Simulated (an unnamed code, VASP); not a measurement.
**Two plane-wave programs on CoSn**

INCAR

```
SYSTEM = CoSn
PREC = Accurate
ENCUT = 600
EDIFF = 1E-6
ISMEAR = 0
SIGMA = 0.1
LREAL = .False.
LASPH = .True.
NELM = 200
ALGO = Normal
ISIF = 2
LWAVE = .False.
LCHARG = .True.
ISPIN = 2
MAGMOM = 3 0
LORBIT = 11
LMAXMIX = 4
GGA = PE
LELF = .True.
LVHAR = .True.
NBANDS = 22
GGA_COMPAT = .False.
```

KPOINTS

```
regular mesh
0
Gamma
  9 9 4
  0 0 0
```

The input POSCAR:

```
CoSn
1.0
    2.6641704161      0.0000000000      0.0000000000
   -1.3320852081      2.3072392603      0.0000000000
    0.0000000000      0.0000000000      4.1666877143
Co Sn
1 1
Direct
    0.0000000000      0.0000000000      0.0000000000
    0.6666666667      0.3333333333      0.5000000000
```

Input for the unnamed code:

```yaml
crystal:
  lattice:
    - [2.6641704161, 0.0, 0.0]
    - [-1.3320852081, 2.3072392603, 0.0]
    - [0.0, 0.0, 4.1666877143]
  atoms:
    - { symbol: Co, position: [0.0, 0.0, 0.0], spin: 3.0 }
    - { symbol: Sn, position: [0.6666666667, 0.3333333333, 0.5] }
basis:
  ecutwfc: 420
kpoints:
  mp_grid: { grid: [9, 9, 4] }
hamiltonian:
  xc: pbe
scf:
  occupations: { method: gaussian, width: 0.1 }
  lower_state_search: "off"
output:
  forces: true
  stress: true
  eigenvalues: true
  populations: true
magnetization:
  spin_polarized: true
```

Alike in both runs: task single point; functional PBE; k mesh 9 × 9 × 4; occupations gaussian, width 0.1 eV; collinear spin.

|  | VASP | unnamed code |
| --- | --- | --- |
| version | VASP 6.6.1 | unnamed code |
| potentials or method | VASP PAW PBE potentials, release 64 (Co, Sn_d) | scalar-relativistic, plane waves, PAW |
| plane-wave cutoff (eV) | 600 | 420 |
| valence electrons in the cell | 23 | 31 |

The unnamed code gave:

| Quantity | Value |
| --- | --- |
| gap on the k mesh at the Fermi level (eV) | none |
| net moment per atom (μB) | 0.28 |
| size of the moment on the site where the two differ most (μB) | 0.60 |

Question: Estimate VASP's values.

Answer: gap on the k mesh at the Fermi level (eV): none; net moment per atom (μB): 0.28; size of the moment on the site where the two differ most (μB): 0.58.

Site moments also hang on the region over which each program counts them. A gap of «none» marks a metal or a gap that the smearing closes. The functional is the same, so the differences come from potentials, cutoffs and numerics. VASP's potentials hold 23 valence electrons a cell and the unnamed code's 31, so a difference there can come from the potentials and not from the codes.

The k mesh is coarse, so the values compare programs but aren't converged.

Time and hardware:

- unnamed code: 3 s of wall time on 1 thread (processor not recorded), started by `dft run input.yaml --threads 1 --pin off --max-ram 1331MiB --backend cpu --events-out ev --progress --plain --runs-dir out`.

Each run was timed once on a shared host, so it is rough. A run may also have computed things that aren't shown. The unnamed code was a development build. These times show the scale of the cost.
